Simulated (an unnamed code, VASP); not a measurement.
## One calculation of Ba2Hf2O, two programs

```xyz
5
Lattice="3.5158 0.0000 0.0000 -1.7579 3.0448 0.0000 0.0000 0.0000 12.4600" Properties=species:S:1:pos:R:3 pbc="T T T"
Ba    0.0000    0.0000    1.9706
Ba    0.0000    0.0000   10.4894
Hf    0.0000    2.0299    7.3588
Hf    1.7579    1.0149    5.1012
O     0.0000    0.0000    6.2300
```

Alike in both runs: functional PBE; k mesh 6 × 6 × 2; occupations gaussian, width 0.1 eV; no spin polarisation.

The unnamed code relaxed the structure, and its values are those at the end. VASP's run is a single point on that final structure, the one shown.

|  | VASP | unnamed code |
| --- | --- | --- |
| version | VASP 6.6.1 | unnamed code |
| potentials or method | VASP PAW PBE potentials, release 64 (Ba_sv, Hf_pv, O) | scalar-relativistic, plane waves, PAW |
| plane-wave cutoff (eV) | 520 | 420 |
| valence electrons in the cell | 46 | 78 |

The unnamed code gave:

```
gap on the k mesh at the Fermi level (eV) : none
pressure (GPa)                            : 0.0
rms of the force components (eV/Å)        : 0.004
```

Task: Estimate VASP's values.

Result: gap on the k mesh at the Fermi level (eV): none; pressure (GPa): 0.0; rms of the force components (eV/Å): 0.068.

A gap of «none» marks a metal or a gap that the smearing closes. VASP's potentials hold 46 valence electrons a cell and the unnamed code's 78, so a difference there can come from the potentials and not from the codes.

Spin-orbit coupling is off throughout.

Cost of the runs:

- unnamed code: 294 s of wall time on 1 thread of an AMD EPYC (Zen 3), started by `dft run input.yaml --threads 1 --pin off --max-ram 2560MiB --backend cpu --events-out ev --progress --plain --runs-dir out`.

Each time is that of a single run on a host shared with other jobs, which can slow it. The unnamed code's time covers its whole relaxation, of 21 steps. The unnamed code was a development build.
